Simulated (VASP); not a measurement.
# Al (I4/mmm) in VASP: notebook

The runs below take Al through single point, with PBEsol.

Program: VASP 6.6.1. These are calculated values, not measurements. Logs are shortened: lines on timing, memory, paths and dates and some standing lists are left out, and cuts for length are marked.

## (1) The cell of the first run

The structure is tetragonal, space group I4/mmm (No. 139). Conventional cell: a = 2.862 Å, b = 2.862 Å, c = 4.007 Å, α = 90.00°, β = 90.00°, γ = 90.00°. Within 3.8 Å of Al (site symmetry 4/mmm) lie 12 Al at 2.85 to 2.86 Å.

## (2) Single point, PBEsol (zz strain of -1 %)

File INCAR:

```
ALGO = Normal ; EDIFF = 1E-6
ENCUT = 500 ; GGA = PS
GGA_COMPAT = F ; ISIF = 2
ISMEAR = -1 ; LASPH = T
LCHARG = F ; LREAL = F
LWAVE = F ; NBANDS = 8
NELM = 120 ; PREC = Accurate
SIGMA = 0.05
```

File KPOINTS:

```
k-points
0
Gamma
  14 14 14
```

File POSCAR:

```
Al
1.0
    0.0000000000      2.0239800000      2.0037402000
    2.0239800000      0.0000000000      2.0037402000
    2.0239800000      2.0239800000      0.0000000000
Al
1
Direct
    0.0000000000      0.0000000000      0.0000000000
```

Potentials or basis: VASP PAW PBE potentials, release 64 (Al).

The run is started by

```
> cat potpaw_PBE.64/Al/POTCAR > POTCAR
> mpirun -np 1 vasp_std > vasp.out
```

OUTCAR:

```text
EDIFF = 1E-6
   ENCUT = 500
   GGA = PS
   ISIF = 2
   ISMEAR = -1
   LASPH = T
   LREAL = F
   NELM = 120
   PREC = Accurate

 ion  position               nearest neighbor table
   1  0.000  0.000  0.000-

  LATTYP: Found a body centered tetragonal cell.
 ALAT       =     2.8623399660
 C/A-ratio  =     1.4000714267

  Lattice vectors:

 A1 = (   0.0000000000,  -2.0239800000,  -2.0037402000)
 A2 = (   0.0000000000,   2.0239800000,  -2.0037402000)
 A3 = (   2.0239800000,   0.0000000000,   2.0037402000)

Analysis of symmetry for initial positions (statically):
=====================================================================
 Subroutine PRICEL returns:
 Original cell was already a primitive cell.

 Routine SETGRP: Setting up the symmetry group for a
 body centered tetragonal supercell.

 Subroutine GETGRP returns: Found 16 space group operations
 (whereof 16 operations were pure point group operations)
 out of a pool of 16 trial point group operations.

The static configuration has the point symmetry D_4h.

Analysis of symmetry for dynamics (positions and initial velocities):
=====================================================================
 Subroutine PRICEL returns:
 Original cell was already a primitive cell.

 Routine SETGRP: Setting up the symmetry group for a
 body centered tetragonal supercell.

 Subroutine GETGRP returns: Found 16 space group operations
 (whereof 16 operations were pure point group operations)
 out of a pool of 16 trial point group operations.

The dynamic configuration has the point symmetry D_4h.

 Subroutine INISYM returns: Found 16 space group operations
 (whereof 16 operations are pure point group operations),
 and found     1 'primitive' translations

----------------------------------------------------------------------------------------

                                     Primitive cell

  volume of cell :      16.4166

  direct lattice vectors                    reciprocal lattice vectors
     0.000000000  2.023980000  2.003740200    -0.247038014  0.247038014  0.249533348
     2.023980000  0.000000000  2.003740200     0.247038014 -0.247038014  0.249533348
     2.023980000  2.023980000  0.000000000     0.247038014  0.247038014 -0.249533348

  length of vectors
     2.848064225  2.848064225  2.862339966     0.429327908  0.429327908  0.429327908

  position of ions in fractional coordinates (direct lattice)
     0.000000000  0.000000000  0.000000000

  ion indices of the primitive-cell ions
   primitive index   ion index
                 1           1

----------------------------------------------------------------------------------------

 KPOINTS: k-points

Automatic generation of k-mesh.
 Grid dimensions read from file:
 generate k-points for:   14   14   14

 Generating k-lattice:

  Cartesian coordinates                     Fractional coordinates (reciprocal lattice)
    -0.017645572  0.017645572  0.017823811     0.071428571  0.000000000  0.000000000
     0.017645572 -0.017645572  0.017823811     0.000000000  0.071428571  0.000000000
     0.017645572  0.017645572 -0.017823811     0.000000000  0.000000000  0.071428571

  Length of vectors
     0.030666279  0.030666279  0.030666279

  Shift w.r.t. Gamma in fractional coordinates (k-lattice)
     0.000000000  0.000000000  0.000000000

 Subroutine IBZKPT returns following result:
 ===========================================

 Found    244 irreducible k-points:

 Following reciprocal coordinates:
            Coordinates               Weight
  0.000000  0.000000  0.000000      1.000000
  0.071429  0.000000  0.000000      8.000000
  0.142857  0.000000  0.000000      8.000000
  0.214286  0.000000  0.000000      8.000000
  0.285714  0.000000  0.000000      8.000000
  0.357143  0.000000  0.000000      8.000000
[... 16 lines left out ...]
  0.214286  0.142857  0.000000      8.000000
  0.285714  0.142857  0.000000      8.000000
 [... further k-points ...]
   k-points           NKPTS =    244   k-points in BZ     NKDIM =    244   number of bands    NBANDS=      8
   number of dos      NEDOS =    301   number of ions     NIONS =      1
   total plane-waves  NPLWV =  13824
   dimension x,y,z NGX =    24 NGY =   24 NGZ =   24
   dimension x,y,z NGXF=    48 NGYF=   48 NGZF=   48
   ions per type =               1
   NGX,Y,Z   is equivalent  to a cutoff of  14.01, 14.01, 13.94 a.u.
   NGXF,Y,Z  is equivalent  to a cutoff of  28.02, 28.02, 27.88 a.u.
 SYSTEM =  unknown system
   PREC   = accura    normal or accurate (medium, high low for compatibility)
   ISTART =      0    job   : 0-new  1-cont  2-samecut
   ICHARG =      2    charge: 1-file 2-atom 10-const
   ISPIN  =      1    spin polarized calculation?
   LNONCOLLINEAR =      F non collinear calculations
   LSORBIT =      F    spin-orbit coupling
   LASPH  =      T    aspherical Exc in radial PAW
   ENCUT  =  500.0 eV  36.75 Ry    6.06 a.u.   5.19  5.19  5.22*2*pi/ulx,y,z
   NELM   =    120;   NELMIN=  2; NELMDL= -5     # of ELM steps
   EDIFF  = 0.1E-05   stopping-criterion for ELM
   LREAL  =      F    real-space projection
   EDIFFG = 0.1E-04   stopping-criterion for IOM
   NSW    =      0    number of steps for IOM
   IBRION =     -1    ionic relax: 0-MD 1-quasi-New 2-CG
   NFREE  =      0    steps in history (QN), initial steepest desc. (CG)
   ISIF   =      2    stress and relaxation
   ISYM   =      2    0-nonsym 1-usesym 2-fastsym
   POTIM  = 0.5000    time-step for ionic-motion
   TEBEG  =    0.0;   TEEND  =   0.0 temperature during run
   PSTRESS=    0.0 pullay stress
   NELECT =       3.0000    total number of electrons
   NUPDOWN=      -1.0000    fix difference up-down
   EMIN   =  10.00;   EMAX   =-10.00  energy-range for DOS
   EFERMI =   0.00;   METHOD = LEGACY
   ISMEAR =    -1;   SIGMA  =   0.05  broadening in eV -4-tet -1-fermi 0-gaus
   EFERMI_NEDOS =   21; number of points for ismear=-14 and -15
   IALGO  =     38    algorithm
   IMIX   =      4    mixing-type and parameters
     AMIX     =   0.40;   BMIX     =  1.00
     AMIX_MAG =   1.60;   BMIX_MAG =  1.00
  volume/ion in A,a.u.               =      16.42       110.78
  Fermi-wavevector in a.u.,A,eV,Ry     =   0.929011  1.755575 11.742652  0.863061
  Thomas-Fermi vector in A             =   2.055248
   LORBIT       =      0    0 simple, 1 ext, 2 COOP (PROOUT), +10 PAW based schemes
   GGA     = PS    functional components
   LHFCALC =     F    Hartree Fock is set to
   AEXX    =    0.0000 exact exchange contribution
   IVDW    =     0    specifies the selected vdW correction
   LEPSILON=     F    determine dielectric tensor
   LRPA    =     F    only Hartree local field effects (RPA)
 non-spin polarized calculation
  energy-cutoff  :      500.00
  volume of cell :       16.42
 maximum number of plane-waves:       436
 NGX is ok and might be reduce to    24

 number of electron       3.0000000 magnetization

 Free energy of the ion-electron system (eV)
  ---------------------------------------------------
  ext. energy  EPLUGINS =         0.00000000
  ---------------------------------------------------
  free energy    TOTEN  =        -4.08564673 eV

  energy without entropy =       -4.08162083  energy(sigma->0) =       -4.08363378

 E-fermi :   7.9739     XC(G=0): -10.2757

 val. band max:        7.9504565624   @ k =   0.5000   0.2857   0.0000
 cond. band min:       7.9936367951   @ k =  -0.2857   0.5000   0.2143
 fundamental gap:      0.0431802327
 Fermi energy:         7.9738878293

 k-point     1 :       0.0000    0.0000    0.0000
  band No.  band energies     occupation
      1      -3.1624      2.00000
      2      20.5902      0.00000
      3      20.5902      0.00000
      4      20.6992      0.00000
      5      22.1334      0.00000
      6      22.1659      0.00000
      7      22.1659      0.00000
      8      24.5247      0.00000

 k-point     2 :       0.0714    0.0000    0.0000
  band No.  band energies     occupation
      1      -3.0233      2.00000
      2      18.4955      0.00000
      3      20.1377      0.00000
      4      20.2153      0.00000
      5      22.7847      0.00000
      6      22.8205      0.00000
      7      22.8303      0.00000
      8      25.9180      0.00000

 k-point     3 :       0.1429    0.0000    0.0000
  band No.  band energies     occupation
      1      -2.6068      2.00000
      2      15.6079      0.00000
      3      19.4975      0.00000
      4      19.5948      0.00000
      5      22.7085      0.00000
      6      23.9163      0.00000
      7      23.9595      0.00000
      8      25.2744      0.00000

 k-point     4 :       0.2143    0.0000    0.0000
  band No.  band energies     occupation
      1      -1.9154      2.00000
      2      12.7931      0.00000
      3      19.0194      0.00000
      4      19.1423      0.00000
      5      22.4816      0.00000
      6      23.2605      0.00000
      7      23.5752      0.00000
      8      26.0211      0.00000

 k-point     5 :       0.2857    0.0000    0.0000
  band No.  band energies     occupation
      1      -0.9531      2.00000
      2      10.1482      0.00000
      3      18.7552      0.00000
      4      18.9050      0.00000
      5      21.9936      0.00000
      6      22.2943      0.00000
      7      22.3617      0.00000
      8      26.1907      0.00000
[... 177 lines left out ...]
 k-point    22 :       0.1429    0.1429    0.0000
  band No.  band energies     occupation
      1      -2.4122      2.00000
      2      17.4658      0.00000
      3      17.4658      0.00000
      4      17.7245      0.00000
      5      20.6676      0.00000
      6      22.0197      0.00000
      7      26.3270      0.00000
      8      26.3270      0.00000

 k-point    23 :       0.2143    0.1429    0.0000
  band No.  band energies     occupation
      1      -1.9006      2.00000
      2      14.9337      0.00000
      3      16.7946      0.00000
      4      18.0588      0.00000
      5      20.2204      0.00000
      6      20.8659      0.00000
      7      26.8665      0.00000
      8      27.0021      0.00000

 k-point    24 :       0.2857    0.1429    0.0000
  band No.  band energies     occupation
      1      -1.1163      2.00000
      2      12.2483      0.00000
      3      16.3582      0.00000
      4      17.9329      0.00000
      5      18.6593      0.00000
      6      22.1955      0.00000
      7      26.0542      0.00000
      8      26.9034      0.00000

 [... further k-points ...]

------------------------ aborting loop because EDIFF is reached ----------------------------------------

  FORCE on cell =-STRESS in cart. coord.  units (eV):
  Direction    XX          YY          ZZ          XY          YZ          ZX
  --------------------------------------------------------------------------------------
  -------------------------------------------------------------------------------------
  Total       -0.1491987     -0.1491987     -0.0997836      0.0000000     -0.0000000      0.0000000
  in kB      -14.5610174    -14.5610174     -9.7383642      0.0000000     -0.0000000      0.0000000
  external PRESSURE =     -12.9534663 kB  Pullay stress =       0.0000000 kB

 VOLUME and BASIS-vectors are now :
 -----------------------------------------------------------------------------
  energy-cutoff  :      500.00
  volume of cell :       16.42
      direct lattice vectors                 reciprocal lattice vectors
     0.000000000  2.023980000  2.003740200    -0.247038014  0.247038014  0.249533348
     2.023980000  0.000000000  2.003740200     0.247038014 -0.247038014  0.249533348
     2.023980000  2.023980000  0.000000000     0.247038014  0.247038014 -0.249533348

 POSITION                                       TOTAL-FORCE (eV/Angst)
 -----------------------------------------------------------------------------------
      0.00000      0.00000      0.00000         0.000000      0.000000     -0.000000
 -----------------------------------------------------------------------------------
    total drift:                               -0.000000      0.000000      0.000000

  FREE ENERGIE OF THE ION-ELECTRON SYSTEM (eV)
  ---------------------------------------------------
  free  energy   TOTEN  =        -4.0856467304 eV

  energy  without entropy=       -4.0816208318  energy(sigma->0) =       -4.08363378
```

Run time: 14 s. Hardware: 1 thread of Intel Xeon 8481C, shared host; peak memory 0.15 GiB.

Results:

```
Free energy            : -4.0856 eV
Pressure               : -1.3 GPa
Band gap on the k mesh : zero (an odd number of electrons rules out a gap without spin polarisation)
```

Stress tensor (GPa, compression positive):
```
-1.46  0.00  0.00
 0.00 -1.46  0.00
 0.00  0.00 -0.97
```

Levels at points of the mesh, in eV from the Fermi level:
```tsv
k point	band 1	band 2	band 3	band 4
(0.00, 0.00, 0.00)	-11.14	12.62	12.62	12.73
(0.50, 0.00, 0.00)	-4.59	-4.35	11.35	11.37
(0.50, 0.50, 0.00)	-2.81	-1.44	5.21	5.52
(0.50, 0.00, 0.50)	-2.95	-1.65	5.32	5.67
```

Caveat: the cell differs from its parent crystal (zz strain of -1 %); the PAW data sets were made with another functional, which shifts forces and pressure a little.

## (3) Single point, PBEsol (zz strain of +1 %)

File INCAR:

```
SYSTEM = Al
PREC = Accurate ; ENCUT = 500
EDIFF = 1E-6 ; ISMEAR = -1
SIGMA = 0.05 ; LREAL = .False.
LASPH = .True. ; NELM = 120
ALGO = Normal ; ISIF = 2
LWAVE = .False. ; LCHARG = .False.
GGA = PS ; NBANDS = 8
GGA_COMPAT = .False.
```

File KPOINTS:

```
regular mesh
0
Gamma
  14 14 14
  0 0 0
```

File POSCAR:

```
Al
1.0
    0.0000000000      2.0239800000      2.0442198000
    2.0239800000      0.0000000000      2.0442198000
    2.0239800000      2.0239800000      0.0000000000
Al
1
Direct
    0.0000000000      0.0000000000      0.0000000000
```

Potentials or basis: VASP PAW PBE potentials, release 64 (Al).

The run is started by

```
> cat potpaw_PBE.64/Al/POTCAR > POTCAR
> mpirun -np 1 vasp_std > vasp.out
```

OUTCAR:

```text
SYSTEM = Al
   PREC = Accurate
   ENCUT = 500
   EDIFF = 1E-6
   ISMEAR = -1
   LREAL = .False.
   LASPH = .True.
   NELM = 120
   ISIF = 2
   GGA = PS

 ion  position               nearest neighbor table
   1  0.000  0.000  0.000-

  LATTYP: Found a body centered tetragonal cell.
 ALAT       =     2.8623399660
 C/A-ratio  =     1.4283556980

  Lattice vectors:

 A1 = (  -2.0239800000,   0.0000000000,   2.0442198000)
 A2 = (   2.0239800000,   0.0000000000,   2.0442198000)
 A3 = (   0.0000000000,   2.0239800000,  -2.0442198000)

Analysis of symmetry for initial positions (statically):
=====================================================================
 Subroutine PRICEL returns:
 Original cell was already a primitive cell.

 Routine SETGRP: Setting up the symmetry group for a
 body centered tetragonal supercell.

 Subroutine GETGRP returns: Found 16 space group operations
 (whereof 16 operations were pure point group operations)
 out of a pool of 16 trial point group operations.

The static configuration has the point symmetry D_4h.

Analysis of symmetry for dynamics (positions and initial velocities):
=====================================================================
 Subroutine PRICEL returns:
 Original cell was already a primitive cell.

 Routine SETGRP: Setting up the symmetry group for a
 body centered tetragonal supercell.

 Subroutine GETGRP returns: Found 16 space group operations
 (whereof 16 operations were pure point group operations)
 out of a pool of 16 trial point group operations.

The dynamic configuration has the point symmetry D_4h.

 Subroutine INISYM returns: Found 16 space group operations
 (whereof 16 operations are pure point group operations),
 and found     1 'primitive' translations

----------------------------------------------------------------------------------------

                                     Primitive cell

  volume of cell :      16.7483

[... 107 lines left out ...]
  volume/ion in A,a.u.               =      16.75       113.02
  Fermi-wavevector in a.u.,A,eV,Ry     =   0.922838  1.743910 11.587117  0.851629
  Thomas-Fermi vector in A             =   2.048408
   LORBIT       =      0    0 simple, 1 ext, 2 COOP (PROOUT), +10 PAW based schemes
   GGA     = PS    functional components
   LHFCALC =     F    Hartree Fock is set to
   AEXX    =    0.0000 exact exchange contribution
   IVDW    =     0    specifies the selected vdW correction
   LEPSILON=     F    determine dielectric tensor
   LRPA    =     F    only Hartree local field effects (RPA)
 non-spin polarized calculation
  energy-cutoff  :      500.00
  volume of cell :       16.75
 maximum number of plane-waves:       444
 NGX is ok and might be reduce to    24

 number of electron       3.0000000 magnetization

 Free energy of the ion-electron system (eV)
  ---------------------------------------------------
  ext. energy  EPLUGINS =         0.00000000
  ---------------------------------------------------
  free energy    TOTEN  =        -4.08144152 eV

  energy without entropy =       -4.07708304  energy(sigma->0) =       -4.07926228

 E-fermi :   7.7682     XC(G=0): -10.2029

 val. band max:        7.7563787618   @ k =  -0.2143   0.5000   0.2857
 cond. band min:       7.7783011067   @ k =   0.5000   0.0000   0.2857
 fundamental gap:      0.0219223449
 Fermi energy:         7.7681979322

 k-point     1 :       0.0000    0.0000    0.0000
  band No.  band energies     occupation
      1      -3.2321      2.00000
      2      20.2375      0.00000
      3      20.3453      0.00000
      4      20.3453      0.00000
      5      21.6772      0.00000
      6      21.6772      0.00000
      7      21.7076      0.00000
      8      24.1719      0.00000
[... 243 lines left out ...]
 k-point    24 :       0.2857    0.1429    0.0000
  band No.  band energies     occupation
      1      -1.2508      2.00000
      2      12.0780      0.00000
      3      16.2092      0.00000
      4      17.6684      0.00000
      5      17.8467      0.00000
      6      21.9820      0.00000
      7      25.9191      0.00000
      8      26.2295      0.00000

 [... further k-points ...]

------------------------ aborting loop because EDIFF is reached ----------------------------------------

  FORCE on cell =-STRESS in cart. coord.  units (eV):
  Direction    XX          YY          ZZ          XY          YZ          ZX
  --------------------------------------------------------------------------------------
  -------------------------------------------------------------------------------------
  Total       -0.2737535     -0.2737535     -0.3122203      0.0000000      0.0000000      0.0000000
  in kB      -26.1878763    -26.1878763    -29.8676919      0.0000000      0.0000000      0.0000000
  external PRESSURE =     -27.4144815 kB  Pullay stress =       0.0000000 kB

 VOLUME and BASIS-vectors are now :
 -----------------------------------------------------------------------------
  energy-cutoff  :      500.00
  volume of cell :       16.75
      direct lattice vectors                 reciprocal lattice vectors
     0.000000000  2.023980000  2.044219800    -0.247038014  0.247038014  0.244592093
     2.023980000  0.000000000  2.044219800     0.247038014 -0.247038014  0.244592093
     2.023980000  2.023980000  0.000000000     0.247038014  0.247038014 -0.244592093

 POSITION                                       TOTAL-FORCE (eV/Angst)
 -----------------------------------------------------------------------------------
      0.00000      0.00000      0.00000         0.000000      0.000000      0.000000
 -----------------------------------------------------------------------------------
    total drift:                               -0.000000      0.000000      0.000000

  FREE ENERGIE OF THE ION-ELECTRON SYSTEM (eV)
  ---------------------------------------------------
  free  energy   TOTEN  =        -4.0814415213 eV

  energy  without entropy=       -4.0770830428  energy(sigma->0) =       -4.07926228
```

Run time: 17 s. Hardware: 1 thread of Intel Xeon 8481C, shared host; peak memory 0.15 GiB.

What came out:

```yaml
Free_energy: -4.0814 eV
Pressure: -2.7 GPa
Band_gap_on_the_k_mesh: zero (an odd number of electrons rules out a gap without spin polarisation)
```

Caveat: the cell differs from its parent crystal (zz strain of +1 %); the PAW data sets were made with another functional, which shifts forces and pressure a little.

The gap in the log of VASP goes by the Fermi energy; the results here count the filled bands.